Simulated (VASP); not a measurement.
**Ag: single point with PBE**

System: Ag, a slab with vacuum.

```
Ag
1.0
     2.93228    0.00000    0.00000
    -1.46614    2.53943    0.00000
     0.00000    0.00000   25.57680
Ag
5
Direct
  0.83333 0.16667 0.31423
  0.16667 0.83333 0.40734
  0.50000 0.50000 0.50000
  0.83333 0.16667 0.59266
  0.16667 0.83333 0.68577
```

```yaml
Program: VASP 6.6.1
Task: single point
Functional: PBE
Potentials_or_basis: VASP PAW PBE potentials, release 64 (Ag)
Cutoff: 400 eV
k_mesh: 14 × 14 × 1
Occupations: fermi-dirac, width 0.05 eV
Spin: no spin polarisation
Dipole_correction: yes
Further_INCAR_settings: ALGO = Normal; EDIFF = 1e-06; NBANDS = 36; NELMDL = -8
```

- Largest force: 0.005 eV/Å
- Band gap on the k mesh: zero (an odd number of electrons rules out a gap without spin polarisation)

Forces in eV/Å, atoms in the order of the input:
```
Ag   0.000  0.000  0.005
Ag   0.000  0.000 -0.005
Ag   0.000  0.000  0.000
Ag   0.000  0.000  0.005
Ag   0.000  0.000 -0.005
```

Levels at points of the mesh, in eV from the Fermi level:
```csv
k point,band 26,band 27,band 28,band 29,band 30,band 31
"(0.00, 0.00, 0.00)",-3.20,-3.01,-3.01,-2.67,-0.65,0.27
"(0.50, 0.00, 0.00)",0.02,0.63,1.10,1.44,1.62,3.68
```

It took 3.1 min on 1 thread of Intel Xeon 8481C, on a shared host, peak memory 0.27 GiB.
